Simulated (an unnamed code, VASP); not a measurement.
## One calculation of ZrO2, two programs

```
CELL_PARAMETERS angstrom
0.00000 2.53500 2.53500
2.53500 0.00000 2.53500
2.53500 2.53500 0.00000
ATOMIC_POSITIONS crystal
Zr 0.99377 0.99377 0.00623
O 0.26775 0.26775 0.23225
O 0.76775 0.76775 0.73225
```

Change from the starting cell: mode 4 (250.5 1/cm) frozen in, largest displacement +0.090 Å.

Alike in both runs: task single point; functional PBE; k mesh 8 × 8 × 8; occupations gaussian, width 0.05 eV; no spin polarisation.

```csv
,VASP,unnamed code
version,VASP 6.6.1,unnamed code
potentials or method,"VASP PAW PBE potentials, release 64 (Zr_sv, O)","scalar-relativistic, plane waves, PAW"
plane-wave cutoff (eV),600,420
valence electrons in the cell,24,24
```

```csv
,VASP,unnamed code,unnamed code less VASP
gap on the k mesh at the Fermi level (eV),3.34,3.35,+0.006
least direct gap on the mesh (eV),3.82,3.82,+0.005
pressure (GPa),8.5,8.4,-0.11
"traceless stress, the component that is largest in VASP (GPa)",-0.21,-0.20,+0.013
rms of the force components (eV/Å),0.307,0.302,-0.0047
```

Atom by atom the forces differ by 0.005 eV/Å (rms over components). The functional is the same, so the differences come from potentials, cutoffs and numerics.

Time and hardware:

- unnamed code: 0.76 s of wall time on 2 threads of an AMD EPYC 9R45 (Zen 5), started by `dft run input.yaml --threads 2 --pin off --max-ram 5120MiB --backend cpu --events-out ev --progress --plain --runs-dir out`.

Each time is that of a single run on a shared host, so it is rough. A time includes anything else that the run computed. The unnamed code was a development build. These times show the scale of the cost.
